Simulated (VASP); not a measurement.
# ZrS2 (P-3m1) in VASP: single point with PBEsol

Aim: the single point of ZrS2 with PBEsol.

All numbers are computed with VASP 6.6.1; they aren't measurements. Logs are shortened: lines on timing, memory, paths and dates and some standing lists are left out, and cuts for length are marked.

**What was measured.**

From “Stress-Tuned Optical Transitions in Layered 1T-MX2 (M= Hf, Zr, Sn; X= S, Se) Crystals”, 2022, arxiv:2210.12074, for a bulk crystal of ZrS2: band gap 1.68 eV (indirect).

The runs below are set against these values where they give the same quantity.

**1. The cell of the first run**

Symmetry: P-3m1, No. 164, trigonal system. Conventional cell: a = 3.628 Å, b = 3.628 Å, c = 5.886 Å, α = 90.00°, β = 90.00°, γ = 120.00°. Zr (site symmetry -3m) has 6 S at 2.55 Å within 3.4 Å. Within 3.4 Å of S (site symmetry 3m) lie 3 Zr at 2.55 Å.

**2. Single point, PBEsol**

Contents of INCAR:

```
SYSTEM = ZrS2
PREC = Accurate
ENCUT = 500
EDIFF = 1E-6
ISMEAR = 0
SIGMA = 0.05
LREAL = .False.
LASPH = .True.
NELM = 120
ALGO = Normal
ISIF = 2
LWAVE = .False.
LCHARG = .False.
GGA = PS
NBANDS = 19
GGA_COMPAT = .False.
```

Contents of KPOINTS:

```
regular mesh
0
Gamma
  9 9 6
  0 0 0
```

Contents of POSCAR:

```
ZrS2
1.0
    3.6278318689      0.0000000000      0.0000000000
   -1.8139159344      3.1417945591      0.0000000000
    0.0000000000      0.0000000000      5.8856979426
Zr S
1 2
Direct
    0.0000000000      0.0000000000      0.0000000000
    0.3333333333      0.6666666667      0.2468154498
    0.6666666667      0.3333333333      0.7531845502
```

Potentials or basis: VASP PAW PBE potentials, release 64 (Zr_sv, S).

Started as:

```bash
cat potpaw_PBE.64/Zr_sv/POTCAR potpaw_PBE.64/S/POTCAR > POTCAR
mpirun -np 1 vasp_std > vasp.out
```

OUTCAR:

```text
SYSTEM = ZrS2
   PREC = Accurate
   ENCUT = 500
   EDIFF = 1E-6
   ISMEAR = 0
   LREAL = .False.
   LASPH = .True.
   NELM = 120
   ISIF = 2
   GGA = PS

 ion  position               nearest neighbor table
   1  0.000  0.000  0.000-   2 2.55   3 2.55   2 2.55   3 2.55   3 2.55   2 2.55
   2  0.333  0.667  0.247-   1 2.55   1 2.55   1 2.55
   3  0.667  0.333  0.753-   1 2.55   1 2.55   1 2.55

  LATTYP: Found a hexagonal cell.
 ALAT       =     3.6278318689
 C/A-ratio  =     1.6223734052

  Lattice vectors:

 A1 = (   3.6278318689,   0.0000000000,   0.0000000000)
 A2 = (  -1.8139159344,   3.1417945591,   0.0000000000)
 A3 = (   0.0000000000,   0.0000000000,   5.8856979426)

Analysis of symmetry for initial positions (statically):
=====================================================================
 Subroutine PRICEL returns:
 Original cell was already a primitive cell.

 Routine SETGRP: Setting up the symmetry group for a
 hexagonal supercell.

 Subroutine GETGRP returns: Found 12 space group operations
 (whereof 12 operations were pure point group operations)
 out of a pool of 24 trial point group operations.

The static configuration has the point symmetry D_3d.

Analysis of symmetry for dynamics (positions and initial velocities):
=====================================================================
 Subroutine PRICEL returns:
 Original cell was already a primitive cell.

 Routine SETGRP: Setting up the symmetry group for a
 hexagonal supercell.

 Subroutine GETGRP returns: Found 12 space group operations
 (whereof 12 operations were pure point group operations)
 out of a pool of 24 trial point group operations.

The dynamic configuration has the point symmetry D_3d.

 Subroutine INISYM returns: Found 12 space group operations
 (whereof 12 operations are pure point group operations),
 and found     1 'primitive' translations

----------------------------------------------------------------------------------------

                                     Primitive cell

  volume of cell :      67.0846

  direct lattice vectors                    reciprocal lattice vectors
     3.627831869  0.000000000  0.000000000     0.275646732  0.159144715  0.000000000
    -1.813915934  3.141794559  0.000000000     0.000000000  0.318289430  0.000000000
     0.000000000  0.000000000  5.885697943     0.000000000  0.000000000  0.169903384

  length of vectors
     3.627831869  3.627831869  5.885697943     0.318289430  0.318289430  0.169903384

  position of ions in fractional coordinates (direct lattice)
     0.000000000  0.000000000  0.000000000
     0.333333333  0.666666667  0.246815450
     0.666666667  0.333333333  0.753184550

  ion indices of the primitive-cell ions
   primitive index   ion index
                 1           1
                 2           2
                 3           3

----------------------------------------------------------------------------------------

 KPOINTS: regular mesh

Automatic generation of k-mesh.
 Grid dimensions read from file:
 generate k-points for:    9    9    6

 Generating k-lattice:

  Cartesian coordinates                     Fractional coordinates (reciprocal lattice)
     0.030627415  0.017682746  0.000000000     0.111111111  0.000000000  0.000000000
     0.000000000  0.035365492  0.000000000     0.000000000  0.111111111  0.000000000
     0.000000000  0.000000000  0.028317231     0.000000000  0.000000000  0.166666667

  Length of vectors
     0.035365492  0.035365492  0.028317231

  Shift w.r.t. Gamma in fractional coordinates (k-lattice)
     0.000000000  0.000000000  0.000000000

 Subroutine IBZKPT returns following result:
 ===========================================

 Found     62 irreducible k-points:

 Following reciprocal coordinates:
            Coordinates               Weight
  0.000000  0.000000  0.000000      1.000000
  0.111111  0.000000  0.000000      6.000000
  0.222222  0.000000  0.000000      6.000000
  0.333333 -0.000000  0.000000      6.000000
  0.444444  0.000000  0.000000      6.000000
  0.111111  0.111111  0.000000      6.000000
[... 16 lines left out ...]
  0.222222  0.111111  0.166667     12.000000
 -0.111111  0.333333  0.166667     12.000000
 [... further k-points ...]
   k-points           NKPTS =     62   k-points in BZ     NKDIM =     62   number of bands    NBANDS=     19
   number of dos      NEDOS =    301   number of ions     NIONS =      3
   total plane-waves  NPLWV =  37632
   dimension x,y,z NGX =    28 NGY =   28 NGZ =   48
   dimension x,y,z NGXF=    56 NGYF=   56 NGZF=   96
   ions per type =               1   2
   NGX,Y,Z   is equivalent  to a cutoff of  12.83, 12.83, 13.56 a.u.
   NGXF,Y,Z  is equivalent  to a cutoff of  25.66, 25.66, 27.12 a.u.
 SYSTEM =  ZrS2
   PREC   = accura    normal or accurate (medium, high low for compatibility)
   ISTART =      0    job   : 0-new  1-cont  2-samecut
   ICHARG =      2    charge: 1-file 2-atom 10-const
   ISPIN  =      1    spin polarized calculation?
   LNONCOLLINEAR =      F non collinear calculations
   LSORBIT =      F    spin-orbit coupling
   LASPH  =      T    aspherical Exc in radial PAW
   ENCUT  =  500.0 eV  36.75 Ry    6.06 a.u.   6.61  6.61 10.73*2*pi/ulx,y,z
   NELM   =    120;   NELMIN=  2; NELMDL= -5     # of ELM steps
   EDIFF  = 0.1E-05   stopping-criterion for ELM
   LREAL  =      F    real-space projection
   EDIFFG = 0.1E-04   stopping-criterion for IOM
   NSW    =      0    number of steps for IOM
   IBRION =     -1    ionic relax: 0-MD 1-quasi-New 2-CG
   NFREE  =      0    steps in history (QN), initial steepest desc. (CG)
   ISIF   =      2    stress and relaxation
   ISYM   =      2    0-nonsym 1-usesym 2-fastsym
   POTIM  = 0.5000    time-step for ionic-motion
   TEBEG  =    0.0;   TEEND  =   0.0 temperature during run
   PSTRESS=    0.0 pullay stress
   NELECT =      24.0000    total number of electrons
   NUPDOWN=      -1.0000    fix difference up-down
   EMIN   =  10.00;   EMAX   =-10.00  energy-range for DOS
   EFERMI =   0.00;   METHOD = LEGACY
   ISMEAR =     0;   SIGMA  =   0.05  broadening in eV -4-tet -1-fermi 0-gaus
   EFERMI_NEDOS =   21; number of points for ismear=-14 and -15
   IALGO  =     38    algorithm
   IMIX   =      4    mixing-type and parameters
     AMIX     =   0.40;   BMIX     =  1.00
     AMIX_MAG =   1.60;   BMIX_MAG =  1.00
  volume/ion in A,a.u.               =      22.36       150.90
  Fermi-wavevector in a.u.,A,eV,Ry     =   1.162173  2.196189 18.376669  1.350647
  Thomas-Fermi vector in A             =   2.298737
   LORBIT       =      0    0 simple, 1 ext, 2 COOP (PROOUT), +10 PAW based schemes
   GGA     = PS    functional components
   LHFCALC =     F    Hartree Fock is set to
   AEXX    =    0.0000 exact exchange contribution
   IVDW    =     0    specifies the selected vdW correction
   LEPSILON=     F    determine dielectric tensor
   LRPA    =     F    only Hartree local field effects (RPA)
 non-spin polarized calculation
 Gauss-broadening in eV      SIGMA  =   0.05
  energy-cutoff  :      500.00
  volume of cell :       67.08
 maximum number of plane-waves:      1738
 NGX is ok and might be reduce to    28

 number of electron      24.0000000 magnetization

 Free energy of the ion-electron system (eV)
  ---------------------------------------------------
  ext. energy  EPLUGINS =         0.00000000
  ---------------------------------------------------
  free energy    TOTEN  =       -22.55960289 eV

  energy without entropy =      -22.55960289  energy(sigma->0) =      -22.55960289

 E-fermi :   4.9994     XC(G=0):  -9.8456

 val. band max:        4.7345147455   @ k =   0.1111   0.0000   0.0000
 cond. band min:       5.5460673123   @ k =   0.4444   0.0000   0.5000
 fundamental gap:      0.8115525668
 Fermi energy:         4.9993997460

 k-point     1 :       0.0000    0.0000    0.0000
  band No.  band energies     occupation
      1     -44.0673      2.00000
      2     -22.1886      2.00000
      3     -22.0166      2.00000
      4     -22.0166      2.00000
      5      -8.0719      2.00000
      6      -6.5221      2.00000
[... 11 lines left out ...]
     18      10.4435      0.00000
     19      10.5357      0.00000

 k-point     2 :       0.1111    0.0000    0.0000
  band No.  band energies     occupation
      1     -44.0647      2.00000
      2     -22.1807      2.00000
      3     -22.0529      2.00000
      4     -22.0244      2.00000
      5      -7.9371      2.00000
      6      -6.5557      2.00000
[... 11 lines left out ...]
     18      11.0934      0.00000
     19      11.4214      0.00000

 k-point     3 :       0.2222    0.0000    0.0000
  band No.  band energies     occupation
      1     -44.0579      2.00000
      2     -22.1622      2.00000
      3     -22.1421      2.00000
      4     -22.0438      2.00000
      5      -7.5821      2.00000
      6      -6.6353      2.00000
[... 11 lines left out ...]
     18      12.1349      0.00000
     19      12.7801      0.00000

 k-point     4 :       0.3333   -0.0000    0.0000
  band No.  band energies     occupation
      1     -44.0503      2.00000
      2     -22.2450      2.00000
      3     -22.1370      2.00000
      4     -22.0659      2.00000
      5      -7.1766      2.00000
      6      -6.6816      2.00000
[... 11 lines left out ...]
     18      12.2507      0.00000
     19      12.8669      0.00000

 k-point     5 :       0.4444    0.0000    0.0000
  band No.  band energies     occupation
      1     -44.0453      2.00000
      2     -22.3094      2.00000
      3     -22.1220      2.00000
      4     -22.0802      2.00000
      5      -7.0131      2.00000
      6      -6.5708      2.00000
[... 11 lines left out ...]
     18      11.5706      0.00000
     19      12.7083      0.00000

 k-point     6 :       0.1111    0.1111    0.0000
  band No.  band energies     occupation
      1     -44.0600      2.00000
      2     -22.1669      2.00000
      3     -22.1131      2.00000
      4     -22.0412      2.00000
      5      -7.6907      2.00000
      6      -6.6132      2.00000
[... 11 lines left out ...]
     18      12.1349      0.00000
     19      12.4593      0.00000

 k-point     7 :       0.2222    0.1111    0.0000
  band No.  band energies     occupation
      1     -44.0528      2.00000
      2     -22.2013      2.00000
      3     -22.1453      2.00000
      4     -22.0694      2.00000
      5      -7.2936      2.00000
      6      -6.6887      2.00000
[... 11 lines left out ...]
     18      12.8701      0.00000
     19      13.3945      0.00000

 k-point     8 :       0.3333    0.1111    0.0000
  band No.  band energies     occupation
      1     -44.0464      2.00000
      2     -22.2767      2.00000
      3     -22.1262      2.00000
      4     -22.0947      2.00000
      5      -6.9898      2.00000
      6      -6.6640      2.00000
[... 256 lines left out ...]
 k-point    20 :       0.4444    0.0000    0.1667
  band No.  band energies     occupation
      1     -44.0453      2.00000
      2     -22.3094      2.00000
      3     -22.1220      2.00000
      4     -22.0802      2.00000
      5      -7.0023      2.00000
      6      -6.5840      2.00000
[... 11 lines left out ...]
     18      11.6122      0.00000
     19      12.6083      0.00000

 k-point    21 :       0.0000    0.4444    0.1667
  band No.  band energies     occupation
      1     -44.0453      2.00000
      2     -22.3094      2.00000
      3     -22.1220      2.00000
      4     -22.0802      2.00000
      5      -7.0681      2.00000
      6      -6.4998      2.00000
[... 11 lines left out ...]
     18      11.0951      0.00000
     19      12.2813      0.00000

 k-point    22 :       0.1111    0.1111    0.1667
  band No.  band energies     occupation
      1     -44.0600      2.00000
      2     -22.1670      2.00000
      3     -22.1131      2.00000
      4     -22.0412      2.00000
      5      -7.6418      2.00000
      6      -6.6813      2.00000
[... 11 lines left out ...]
     18      12.2911      0.00000
     19      12.5689      0.00000

 k-point    23 :       0.2222    0.1111    0.1667
  band No.  band energies     occupation
      1     -44.0528      2.00000
      2     -22.2013      2.00000
      3     -22.1454      2.00000
      4     -22.0694      2.00000
      5      -7.2317      2.00000
      6      -6.7631      2.00000
[... 11 lines left out ...]
     18      12.6957      0.00000
     19      13.8907      0.00000

 k-point    24 :      -0.1111    0.3333    0.1667
  band No.  band energies     occupation
      1     -44.0528      2.00000
      2     -22.2012      2.00000
      3     -22.1454      2.00000
      4     -22.0694      2.00000
      5      -7.2839      2.00000
      6      -6.6956      2.00000
[... 11 lines left out ...]
     18      12.7555      0.00000
     19      12.9024      0.00000

 [... further k-points ...]

------------------------ aborting loop because EDIFF is reached ----------------------------------------

  FORCE on cell =-STRESS in cart. coord.  units (eV):
  Direction    XX          YY          ZZ          XY          YZ          ZX
  --------------------------------------------------------------------------------------
  -------------------------------------------------------------------------------------
  Total        0.0211704      0.0211704      0.0375331      0.0000000      0.0000000      0.0000000
  in kB        0.5056124      0.5056124      0.8964014      0.0000000      0.0000000      0.0000000
  external PRESSURE =       0.6358754 kB  Pullay stress =       0.0000000 kB

 VOLUME and BASIS-vectors are now :
 -----------------------------------------------------------------------------
  energy-cutoff  :      500.00
  volume of cell :       67.08
      direct lattice vectors                 reciprocal lattice vectors
     3.627831869  0.000000000  0.000000000     0.275646732  0.159144715  0.000000000
    -1.813915934  3.141794559  0.000000000     0.000000000  0.318289430  0.000000000
     0.000000000  0.000000000  5.885697943     0.000000000  0.000000000  0.169903384

 POSITION                                       TOTAL-FORCE (eV/Angst)
 -----------------------------------------------------------------------------------
      0.00000      0.00000      0.00000         0.000000      0.000000     -0.000000
     -0.00000      2.09453      1.45268         0.000000      0.000000      0.019074
      1.81392      1.04726      4.43302        -0.000000      0.000000     -0.019074
 -----------------------------------------------------------------------------------
    total drift:                               -0.000000     -0.000000     -0.000000

  FREE ENERGIE OF THE ION-ELECTRON SYSTEM (eV)
  ---------------------------------------------------
  free  energy   TOTEN  =       -22.5596028944 eV

  energy  without entropy=      -22.5596028944  energy(sigma->0) =      -22.55960289
```

Wall time 68 s (1 thread of Intel Xeon Platinum 8375C at 2.90GHz (Ice Lake), shared host); peak memory 0.22 GiB.

What came out:

```
Free energy            : -22.5596 eV
Pressure               : 0.1 GPa
Largest force          : 0.019 eV/Å
Band gap on the k mesh : 0.81 eV (least direct gap 1.55 eV)
```

Forces in eV/Å, atoms in the order of the input:
```
Zr   0.000  0.000  0.000
S    0.000  0.000  0.019
S    0.000  0.000 -0.019
```

Levels at points of the mesh, in eV from the valence-band top:
| k point | band 9 | band 10 | band 11 | band 12 | band 13 | band 14 | band 15 | band 16 |
| --- | --- | --- | --- | --- | --- | --- | --- | --- |
| (0.00, 0.00, 0.00) | -2.83 | -0.07 | -0.07 | -0.02 | 1.53 | 1.53 | 2.25 | 4.95 |
| (0.00, 0.00, 0.50) | -2.79 | -1.91 | -0.21 | -0.21 | 1.49 | 1.49 | 2.67 | 5.35 |

Caveat: the PAW data sets were made with another functional, which shifts forces and pressure a little; this functional lacks dispersion, which binds layers or chains, so the pressure and a relaxed spacing across them are unreliable.

**3. Against experiment**

Step 2. Against the measured gap of ZrS2, 1.68 eV (indirect; quoted in “Stress-Tuned Optical Transitions in Layered 1T-MX2 (M= Hf, Zr, Sn; X= S, Se) Crystals”, 2022, arxiv:2210.12074), the calculated 0.81 eV is off by -0.87 eV. Spin-orbit coupling on Zr is left out. The value is that of PBEsol on a finite k mesh, which can miss the band edges, without temperature or zero-point motion. Semilocal functionals fall short of measured gaps as a rule.
